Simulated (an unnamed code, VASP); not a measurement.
Given: the input of a run of the unnamed code on PbS.

Contents of input.yaml:

```yaml
crystal:
  lattice:
    - [2.1207464379, -6.1088031065, 0.0]
    - [2.1207464379, 6.1088031065, 0.0]
    - [0.0, 0.0, 4.3632505017]
  atoms:
    - { symbol: Pb, position: [0.13056335, 0.86943665, 0.25] }
    - { symbol: Pb, position: [0.86943665, 0.13056335, 0.75] }
    - { symbol: S, position: [0.35479709, 0.64520291, 0.25] }
    - { symbol: S, position: [0.64520291, 0.35479709, 0.75] }
hamiltonian:
  xc: r2scan
  pseudopotentials: { kind: paw }
  dispersion: d3bj
kpoints:
  mp_grid: { grid: [7, 7, 6] }
scf:
  occupations: { method: fermi_dirac, width: 0.05 }
output:
  forces: true
  stress: true
  eigenvalues: true
```

Potentials or basis: unnamed-code PAW.

The run is started by

```bash
$ dft run input.yaml --threads 2 --pin off --max-ram 5120MiB --backend cpu --events-out ev --progress --plain --runs-dir out
```

Set up the same calculation for VASP 6.6.1. Potentials there: VASP PAW PBE potentials, release 64 (Pb_d, S).

As run (the cutoff follows the program's own potentials):

Contents of POSCAR:

```
PbS
1.0
    2.1207464379     -6.1088031065      0.0000000000
    2.1207464379      6.1088031065      0.0000000000
    0.0000000000      0.0000000000      4.3632505017
Pb S
2 2
Direct
    0.1305633500      0.8694366500      0.2500000000
    0.8694366500      0.1305633500      0.7500000000
    0.3547970900      0.6452029100      0.2500000000
    0.6452029100      0.3547970900      0.7500000000
```

INCAR.step1

```
SYSTEM = PbS
PREC     = Accurate       ! precision mode
ENCUT    = 520            ! plane-wave cutoff, eV
ISMEAR   = -1             ! smearing method
SIGMA    = 0.05           ! smearing width, eV
LREAL    = .False.        ! projectors in reciprocal space
LASPH    = .True.         ! aspherical terms in the spheres
NELM     = 80             ! most SCF steps
NBANDS   = 28             ! bands
GGA      = PE             ! functional
ALGO     = Normal         ! electronic algorithm
EDIFF    = 1E-4           ! SCF threshold, eV
LWAVE    = .True.         ! write WAVECAR
LCHARG   = .False.        ! write CHGCAR
```

File INCAR.step2:

```
SYSTEM = PbS
PREC     = Accurate       ! precision mode
ENCUT    = 520            ! plane-wave cutoff, eV
EDIFF    = 1E-7           ! SCF threshold, eV
ISMEAR   = -1             ! smearing method
SIGMA    = 0.05           ! smearing width, eV
LREAL    = .False.        ! projectors in reciprocal space
LASPH    = .True.         ! aspherical terms in the spheres
NELM     = 80             ! most SCF steps
ALGO     = Normal         ! electronic algorithm
ISIF     = 2              ! what is computed and relaxed
LWAVE    = .False.        ! write WAVECAR
LCHARG   = .False.        ! write CHGCAR
METAGGA  = R2SCAN         ! meta-GGA
LMIXTAU  = .True.       
IVDW     = 12             ! dispersion correction
NBANDS   = 28             ! bands
VDW_S6   = 1.0          
VDW_S8   = 0.78981345   
VDW_A1   = 0.49484001   
VDW_A2   = 5.73083694   
ISTART   = 1
```

KPOINTS

```
Automatic mesh
0
Gamma
  7 7 6
  0 0 0
```

Potentials or basis: VASP PAW PBE potentials, release 64 (Pb_d, S).

Run with:

```console
$ cat potpaw_PBE.64/Pb_d/POTCAR potpaw_PBE.64/S/POTCAR > POTCAR
$ cp INCAR.step1 INCAR
$ mpirun -np 1 vasp_std > vasp.out
$ cp INCAR.step2 INCAR
$ mpirun -np 1 vasp_std > vasp.out
```

Both were run:

|  | VASP | unnamed code | unnamed code less VASP |
| --- | --- | --- | --- |
| gap on the k mesh at the Fermi level (eV) | 1.62 | 1.62 | +0.002 |
| least direct gap on the mesh (eV) | 1.77 | 1.77 | -0.001 |
| pressure (GPa) | -3.7 | -3.7 | +0.01 |
| rms of the force components (eV/Å) | 0.169 | 0.172 | +0.0037 |

VASP's potentials were made for PBE, not for r2SCAN. Atom by atom the forces differ by 0.004 eV/Å (rms over components).

Neither program's run includes spin-orbit coupling. Noted on the unnamed code's run: odd divisions of the mesh miss points on the zone boundary, where band edges often lie, so the gap on the mesh can be too wide.

Run times:

|  | unnamed code | VASP |
| --- | --- | --- |
| wall time | 9.4 s | not given |
| run on | 2 threads | 1 core |
| processor | Arm Neoverse V2 | Intel Xeon Platinum 8488C (Sapphire Rapids) |
| launch command | `dft run input.yaml --threads 2 --pin off --max-ram 5120MiB --backend cpu --events-out ev --progress --plain --runs-dir out` | `mpirun -np 1 vasp_std > vasp.out` |

Each run was timed once on a shared host, so it is rough. A time includes anything else that the run computed. The unnamed code was a development build. These times show the scale of the cost.
